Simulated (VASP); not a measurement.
# W (R-3m) in VASP: further runs, part 2 of 2

VASP 6.6.1.

### 3 Single point, PBEsol

This run uses another cell than the first one, of 16.09 Å³/atom, 1.049 times its volume.

File INCAR:

```
PREC = Accurate
ENCUT = 500
EDIFF = 1E-6
ISMEAR = 0
SIGMA = 0.1
LREAL = F
LASPH = T
NELM = 120
ALGO = Normal
ISIF = 2
LWAVE = F
LCHARG = F
GGA = PS
NBANDS = 13
GGA_COMPAT = F
```

File KPOINTS:

```
regular mesh
0
Gamma
  9 9 9
```

File POSCAR:

```
W
1.0
    1.4798492315      0.8543913522      2.1203948015
   -1.4798492315      0.8543913522      2.1203948015
    0.0000000000     -1.7087827043      2.1203948016
W
1
Direct
    0.0000000000      0.0000000000      0.0000000000
```

Potentials or basis: VASP PAW PBE potentials, release 64 (W_sv).

On the command line:

```sh
$ cat potpaw_PBE.64/W_sv/POTCAR > POTCAR
$ mpirun -np 1 vasp_std > vasp.out
```

OUTCAR:

```text
PREC = Accurate
   ENCUT = 500
   EDIFF = 1E-6
   ISMEAR = 0
   LREAL = F
   LASPH = T
   NELM = 120
   ISIF = 2
   GGA = PS

 ion  position               nearest neighbor table
   1  0.000  0.000  0.000-

  LATTYP: Found a trigonal (rhomboedric) cell.
 ALAT       =     2.7232356572
 COS(alpha) =     0.4093985779

  Lattice vectors:

 A1 = (   1.4798492315,   0.8543913522,   2.1203948015)
[... 553 lines left out ...]
      2     -27.8031      2.00000
      3     -27.2232      2.00000
      4     -26.8281      2.00000
      5       5.0383      2.00000
      6       6.0169      2.00000
      7      13.2675      0.00000
      8      15.0886      0.00000
      9      15.8701      0.00000
     10      16.5356      0.00000
     11      22.0037      0.00000
     12      23.9466      0.00000
     13      25.6237      0.00000

 [... further k-points ...]
[... 5 lines left out ...]
  --------------------------------------------------------------------------------------
  -------------------------------------------------------------------------------------
  Total        0.0413618      0.0413618      0.0810467      0.0000000     -0.0000000      0.0000000
  in kB        4.1197220      4.1197220      8.0724223      0.0000000     -0.0000000      0.0000000
  external PRESSURE =       5.4372888 kB  Pullay stress =       0.0000000 kB

 VOLUME and BASIS-vectors are now :
 -----------------------------------------------------------------------------
  energy-cutoff  :      500.00
  volume of cell :       16.09
      direct lattice vectors                 reciprocal lattice vectors
     1.479849232  0.854391352  2.120394801     0.337872257  0.195070639  0.157203429
    -1.479849232  0.854391352  2.120394801    -0.337872257  0.195070639  0.157203429
     0.000000000 -1.708782704  2.120394802     0.000000000 -0.390141277  0.157203429

 POSITION                                       TOTAL-FORCE (eV/Angst)
 -----------------------------------------------------------------------------------
      0.00000      0.00000      0.00000         0.000000      0.000000     -0.000000
 -----------------------------------------------------------------------------------
    total drift:                                0.000000      0.000000      0.000000

  FREE ENERGIE OF THE ION-ELECTRON SYSTEM (eV)
  ---------------------------------------------------
  free  energy   TOTEN  =       -13.3653732244 eV

  energy  without entropy=      -13.3609414545  energy(sigma->0) =      -13.36315734
```

OSZICAR:

```text
N       E                     dE             d eps       ncg     rms          rms(c)
DAV:   1     0.821146283391E+02    0.82115E+02   -0.73593E+03  2226   0.120E+03
DAV:   2    -0.123465677563E+02   -0.94461E+02   -0.90572E+02  2475   0.310E+02
DAV:   3    -0.140081726183E+02   -0.16616E+01   -0.16558E+01  2440   0.397E+01
DAV:   4    -0.140150596644E+02   -0.68870E-02   -0.68869E-02  2455   0.284E+00
DAV:   5    -0.140151190424E+02   -0.59378E-04   -0.59377E-04  2465   0.248E-01    0.209E+01
DAV:   6    -0.135050419831E+02    0.51008E+00   -0.42008E-01  2325   0.845E+00    0.840E+00
DAV:   7    -0.133704630556E+02    0.13458E+00   -0.21336E-01  2465   0.564E+00    0.525E-01
DAV:   8    -0.133654097604E+02    0.50533E-02   -0.45285E-03  2245   0.866E-01    0.685E-02
DAV:   9    -0.133653714478E+02    0.38313E-04   -0.79054E-05  2670   0.100E-01    0.471E-02
DAV:  10    -0.133653732135E+02   -0.17658E-05   -0.85104E-06  2300   0.348E-02    0.649E-03
DAV:  11    -0.133653732244E+02   -0.10898E-07   -0.49739E-07  1375   0.845E-03
   1 F= -.13365373E+02 E0= -.13363157E+02  d E =-.443177E-02
```

Wall time 11 s (1 thread of Intel Xeon 8259CL, shared host); peak memory 0.13 GiB.

What came out:

```
Free energy            : -13.3654 eV
Pressure               : 0.5 GPa
Band gap on the k mesh : zero (band 7 reaches 13.27 eV, above the bottom of band 8 at 10.28 eV)
```

Stress tensor (GPa, compression positive):
```
0.41 0.00 0.00
0.00 0.41 0.00
0.00 0.00 0.81
```

Caveat: the PAW data sets were made with another functional, which shifts forces and pressure a little; spin-orbit coupling is left out, which moves the levels of the heavy elements.

### 4 Single point, PBEsol

File INCAR:

```
SYSTEM = W
  ALGO = Fast
  EDIFF = 1E-6
  ENCUT = 520
  GGA = PS
  ISIF = 2
  ISMEAR = 0
  LASPH = .True.
  LCHARG = .False.
  LREAL = .False.
  LWAVE = .False.
  NBANDS = 96
  NELM = 60
  PREC = Accurate
  SIGMA = 0.1
```

File KPOINTS:

```
k-points
0
Gamma
  3 3 3
  0 0 0
```

File POSCAR:

```
W
1.0
    3.2536682570      1.8785062441      5.5488128798
   -3.2536682570      1.8785062441      5.5488128798
    0.0000000000     -3.7570124880      5.5488128798
W
12
Direct
    0.0101900000      0.6536100000      0.0101900000
    0.0101900000      0.0101900000      0.6536100000
    0.6536100000      0.0101900000      0.0101900000
    0.9898100000      0.3463900000      0.9898100000
    0.3463900000      0.9898100000      0.9898100000
    0.9898100000      0.9898100000      0.3463900000
    0.2211800000      0.6306000000      0.2211800000
    0.2211800000      0.2211800000      0.6306000000
    0.6306000000      0.2211800000      0.2211800000
    0.7788200000      0.3694000000      0.7788200000
    0.3694000000      0.7788200000      0.7788200000
    0.7788200000      0.7788200000      0.3694000000
```

On the command line:

```sh
$ cat potpaw_PBE.64/W_sv/POTCAR > POTCAR
$ mpirun -np 1 vasp_std > vasp.out
```

Wall time 2.6 min (1 thread of AMD EPYC 9R45 (Zen 5), shared host); peak memory 0.34 GiB.

Results (log left out):

```yaml
Free_energy: -124.2081 eV
Pressure: 93.7 GPa
Largest_force: 8.948 eV/Å
Band_gap_on_the_k_mesh: zero (band 84 reaches 9.91 eV, above the bottom of band 85 at 9.74 eV)
```

Forces in eV/Å, atoms in the order of the input:
```
W    3.759 -2.170 -1.567
W    0.000  4.340 -1.567
W   -3.759 -2.170 -1.567
W   -3.759  2.170  1.567
W    3.759  2.170  1.567
W    0.000 -4.340  1.567
W    7.652 -4.418  1.410
W    0.000  8.836  1.410
W   -7.652 -4.418  1.410
W   -7.652  4.418 -1.410
W    7.652  4.418 -1.410
W    0.000 -8.836 -1.410
```

Stress tensor (GPa, compression positive):
```
 85.25   0.00   0.00
  0.00  85.25   0.00
  0.00   0.00 110.73
```

Levels at points of the mesh, in eV from the Fermi level:
| k point | band 81 | band 82 | band 83 | band 84 | band 85 | band 86 |
| --- | --- | --- | --- | --- | --- | --- |
| (0.00, 0.00, 0.00) | -0.36 | -0.36 | -0.07 | 0.03 | 0.03 | 0.09 |

Caveat: the k points lie up to 0.39 Å⁻¹ apart; the PAW data sets were made with another functional, which shifts forces and pressure a little; spin-orbit coupling is left out, which moves the levels of the heavy elements.

### 5 Single point, PBEsol

File INCAR:

```
SYSTEM = W
  PREC = Accurate
  ENCUT = 520
  EDIFF = 1E-6
  ISMEAR = 0
  SIGMA = 0.1
  LREAL = .FALSE.
  LASPH = .TRUE.
  NELM = 80
  ALGO = Fast
  ISIF = 2
  LWAVE = .FALSE.
  LCHARG = .FALSE.
  GGA = PS
  NBANDS = 96
```

File KPOINTS:

```
Automatic mesh
0
G
  3 3 3
  0 0 0
```

File POSCAR:

```
W
1.0
    2.6851983900      1.5503000133      9.0876726140
   -2.6851983900      1.5503000133      9.0876726140
    0.0000000000     -3.1006000265      9.0876726140
W
12
Direct
    0.0457973840      0.5488488132      0.0457973840
    0.0457973840      0.0457973840      0.5488488132
    0.5488488132      0.0457973840      0.0457973840
    0.9542026160      0.4511511868      0.9542026160
    0.4511511868      0.9542026160      0.9542026160
    0.9542026160      0.9542026160      0.4511511868
    0.2071933835      0.7066966411      0.2071933835
    0.2071933835      0.2071933835      0.7066966411
    0.7066966411      0.2071933835      0.2071933835
    0.7928066165      0.2933033589      0.7928066165
    0.2933033589      0.7928066165      0.7928066165
    0.7928066165      0.7928066165      0.2933033589
```

On the command line:

```sh
$ cat potpaw_PBE.64/W_sv/POTCAR > POTCAR
$ mpirun -np 1 vasp_std > vasp.out
```

It took 7.8 min on 1 thread of AMD EPYC 9R45 (Zen 5), shared host; peak memory 0.7 GiB.

It converged, with:

```
Free energy            : -148.9655 eV
Pressure               : 0.7 GPa
Largest force          : 0.027 eV/Å
Band gap on the k mesh : zero (band 84 reaches 10.01 eV, above the bottom of band 85 at 8.22 eV)
```

Forces on the atoms (eV/Å):
```
W    0.014 -0.008  0.022
W    0.000  0.016  0.022
W   -0.014 -0.008  0.022
W   -0.014  0.008 -0.022
W    0.014  0.008 -0.022
W    0.000 -0.016 -0.022
W    0.022 -0.013 -0.006
W    0.000  0.025 -0.006
W   -0.022 -0.013 -0.006
W   -0.022  0.013  0.006
W    0.022  0.013  0.006
W    0.000 -0.025  0.006
```

Stress tensor (GPa, compression positive):
```
0.64 0.00 0.00
0.00 0.64 0.00
0.00 0.00 0.83
```

Levels at points of the mesh, in eV from the Fermi level:
| k point | band 81 | band 82 | band 83 | band 84 | band 85 | band 86 |
| --- | --- | --- | --- | --- | --- | --- |
| (0.00, 0.00, 0.00) | 0.54 | 0.54 | 1.44 | 1.52 | 1.63 | 1.65 |

Caveat: the k points lie up to 0.46 Å⁻¹ apart; the PAW data sets were made with another functional, which shifts forces and pressure a little; spin-orbit coupling is left out, which moves the levels of the heavy elements.

### 6 Overview

```tsv
cell	k mesh	cutoff (eV)	gap on the mesh (eV)	pressure (GPa)	largest force (eV/Å)
a = 2.612 Å, angles 70.5°, 1 atom	9 × 9 × 9	500	none	20.4	-
a = 2.723 Å, angles 65.8°, 1 atom	9 × 9 × 9	500	none	0.5	-
a = 6.701 Å, angles 58.1°, 12 atoms	3 × 3 × 3	520	none	93.7	8.95
a = 9.602 Å, angles 32.5°, 12 atoms	3 × 3 × 3	520	none	0.7	0.03
```

Alike in all rows: task single point; level PBEsol; potentials or basis VASP PAW PBE potentials, release 64 (W_sv); no spin polarisation; smearing gaussian 0.1 eV.

Caveats: some runs use coarse meshes; the PAW data sets were made with another functional, which shifts forces and pressure a little; spin-orbit coupling is left out, which moves the levels of the heavy elements.

Total energies depend on the potentials used, so only differences within one code and one set of settings carry meaning.
